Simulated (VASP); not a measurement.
Here is a VASP 6.6.1 calculation.

INCAR

```
SYSTEM = Ir
PREC     = Accurate       ! precision mode
ENCUT    = 520            ! plane-wave cutoff, eV
EDIFF    = 1E-6           ! SCF threshold, eV
ISMEAR   = 0              ! smearing method
SIGMA    = 0.1            ! smearing width, eV
LREAL    = .FALSE.        ! projectors in reciprocal space
LASPH    = .TRUE.         ! aspherical terms in the spheres
NELM     = 60             ! most SCF steps
ALGO     = Fast           ! electronic algorithm
ISIF     = 2              ! what is computed and relaxed
LWAVE    = .FALSE.        ! write WAVECAR
LCHARG   = .FALSE.        ! write CHGCAR
GGA      = PE             ! functional
NBANDS   = 16             ! bands
```

KPOINTS

```
regular mesh
0
G
  24 24 12
  0 0 0
```

POSCAR

```
Ir
1.0
    2.7466868860      0.0000000000      0.0000000000
   -1.3733434430      2.3787006195      0.0000000000
    0.0000000000      0.0000000000      4.4580613690
Ir
2
Direct
    0.3333333333      0.6666666667      0.2500000000
    0.6666666667      0.3333333333      0.7500000000
```

Potentials or basis: VASP PAW PBE potentials, release 64 (Ir).

Run with:

```sh
$ cat potpaw_PBE.64/Ir/POTCAR > POTCAR
$ mpirun -np 1 vasp_std > vasp.out
```

Problem. Predict the band gap on the k mesh.

Solution. Zero (bands 9 and 10 overlap by 3.18 eV).

Problem. Predict the pressure.

Solution. 0.5 GPa.

Caveat: spin-orbit coupling is left out, which moves the levels of the heavy elements.

Timing: the PBE single point behind this (2 atoms in its input) took 95 s of wall time on one MPI rank of Intel Xeon 6975P-C (Granite Rapids). The host was shared with other jobs.
